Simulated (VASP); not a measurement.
A run of VASP 6.6.1 is set up as follows.

Contents of INCAR:

```
ALGO = Normal
EDIFF = 1E-6
ENCUT = 600
GGA = PE
GGA_COMPAT = False
ISIF = 2
ISMEAR = 0
LASPH = True
LCHARG = True
LELF = True
LREAL = False
LVHAR = True
LWAVE = False
NBANDS = 28
NELM = 120
PREC = Accurate
SIGMA = 0.02
```

File KPOINTS:

```
k-points
0
Gamma
  8 8 8
```

POSCAR

```
BaTiO3
1.0
    4.0194532082      0.0000000000      0.0000000000
    0.0000000000      4.0194532082      0.0000000000
    0.0000000000      0.0000000000      4.0194532082
Ba O Ti
1 3 1
Direct
    0.0000000000      0.0000000000      0.0000000000
    0.5000000000      0.5000000000      0.0000000000
    0.0000000000      0.5000000000      0.5000000000
    0.5000000000      0.0000000000      0.5000000000
    0.5000000000      0.5000000000      0.5000000000
```

Potentials or basis: VASP PAW PBE potentials, release 64 (Ba_sv, O, Ti_sv).

Command:

```console
$ cat potpaw_PBE.64/Ba_sv/POTCAR potpaw_PBE.64/O/POTCAR potpaw_PBE.64/Ti_sv/POTCAR > POTCAR
$ mpirun -np 1 vasp_std > vasp.out
```

Task: What does it give for the pressure?

Result: 1.5 GPa.

Task: What does it give for the band gap on the k mesh?

Result: 1.72 eV (least direct gap 1.88 eV).

Caveat: spin-orbit coupling is left out, which moves the levels of the heavy elements. A k mesh can miss the band edges.

The PBE single point behind this (5 atoms in its input) took 94 s on one MPI rank of Intel Xeon 8259CL. The host was shared with other jobs, which can slow a run.
